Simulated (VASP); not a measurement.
Write the native input for VASP 6.6.1 that does the following.

- Task: relaxation of cell and atoms
- Functional: PBE
- Potentials or basis: VASP PAW PBE potentials, release 64 (Be, Cl)
- Cutoff: 600 eV
- k mesh: 3 × 3 × 4
- Occupations: gaussian, width 0.2 eV
- Spin: no spin polarisation
- Dipole correction: no
- Further INCAR settings: ALGO = Normal; EDIFF = 1e-07; IBRION = 2; EDIFFG = -0.08; NSW = 36; ISIF = 3

The structure of Be3Cl lies in POSCAR:

```
Be3Cl
1.0
    5.4948819100      0.0000000000      0.0000000000
    0.0000000000      5.4948819100      0.0000000000
    0.0000000000      0.0000000000      3.7272791500
Be Cl
6 2
Direct
    0.0000000000      0.0000000000      0.0000000000
    0.0000000000      0.0000000000      0.5000000000
    0.0000000000      0.3003157000      0.0000000000
    0.0000000000      0.6996843000      0.0000000000
    0.3003157000      0.0000000000      0.5000000000
    0.6996843000      0.0000000000      0.5000000000
    0.5000000000      0.5000000000      0.7500000000
    0.5000000000      0.5000000000      0.2500000000
```

The cell was generated, and may not be a known phase.

One way to write it, as run:

INCAR

```
PREC = Accurate
ENCUT = 600
EDIFF = 1E-7
ISMEAR = 0
SIGMA = 0.2
LREAL = F
LASPH = T
NELM = 120
ALGO = Normal
ISIF = 3
LWAVE = F
LCHARG = F
GGA = PE
IBRION = 2
NSW = 36
EDIFFG = -0.08
GGA_COMPAT = F
NELMIN = 4
```

KPOINTS

```
Automatic mesh
0
Gamma
  3 3 4
```

Potentials or basis: VASP PAW PBE potentials, release 64 (Be, Cl).

Run with:

```bash
$ cat potpaw_PBE.64/Be/POTCAR potpaw_PBE.64/Cl/POTCAR > POTCAR
$ mpirun -np 1 vasp_std > vasp.out
```

Results of the run:

```json
{
  "Relaxed volume": "21.01 Å³/atom",
  "Relaxed cell": "a = 6.186 Å, b = 6.186 Å, c = 4.391 Å, α = 90.00°, β = 90.00°, γ = 90.00°",
  "Space group after relaxing (to 0.1 Å)": "P4_2/mmc (No. 131)",
  "Energy gained by relaxing": "643.7 meV/atom",
  "Ionic steps": "7",
  "Pressure after relaxing": "0.1 GPa",
  "Largest force after relaxing": "0.030 eV/Å",
  "Band gap on the k mesh": "zero (bands 13 and 14 overlap by 1.16 eV)"
}
```

Caveat: the k points lie up to 0.36 Å⁻¹ apart in the final cell, too coarse for converged energies and pressures of a metal; the volume moved by over 15 % at a fixed basis, so the end points are rough.

Wall time 2.8 min on 1 thread of Intel(R) Xeon(R) Processor (Emerald Rapids) (shared host), peak memory 0.25 GiB.
